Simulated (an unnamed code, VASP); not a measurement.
**Ga2O3: VASP beside the unnamed code**

```xyz
10
Lattice="2.5670 1.4821 4.6151 -2.5670 1.4821 4.6151 0.0000 -2.9642 4.6151" Properties=species:S:1:pos:R:3 pbc="T T T"
Ga    0.0000    0.0000   11.8445
Ga    0.0000    0.0000    8.9233
Ga    0.0000    0.0000    2.0007
Ga    0.0000    0.0000    4.9219
O     0.7791    1.6147    5.7688
O     1.0088   -1.4821    5.7688
O    -1.7879   -0.1326    5.7688
O    -0.7791   -1.6147    8.0764
O     1.7879    0.1326    8.0764
O    -1.0088    1.4821    8.0764
```

Change from the starting cell: hydrostatic strain +3.0%.

Alike in both runs: task single point; functional r2SCAN; k mesh 6 × 6 × 6; no spin polarisation.

```csv
,VASP,unnamed code
version,VASP 6.6.1,unnamed code
potentials or method,"VASP PAW PBE potentials, release 64 (Ga_d, O)","plane waves, PAW"
plane-wave cutoff (eV),520,500
occupations,"gaussian, width 0.01 eV",fixed
valence electrons in the cell,88,88
```

```tsv
	VASP	unnamed code	unnamed code less VASP
gap on the k mesh at the Fermi level (eV)	2.59	2.59	+0.006
pressure (GPa)	-15.9	-17.1	-1.23
traceless stress, the component that is largest in VASP (GPa)	1.09	1.38	+0.290
rms of the force components (eV/Å)	0.014	0.002	-0.0123
```

VASP's potentials were made for PBE, not for r2SCAN. Atom by atom the forces differ by 0.016 eV/Å (rms over components).

Run times:

- unnamed code: 10 s of wall time on 2 threads of an AMD EPYC 7R13 (Zen 3), started by `dft run input.yaml --threads 2 --pin off --max-ram 29491MiB --backend cpu --events-out ev --progress --plain --runs-dir out`.

Each run was timed once on a host shared with other jobs, which can slow it. A time includes anything else that the run computed. The unnamed code was a development build.
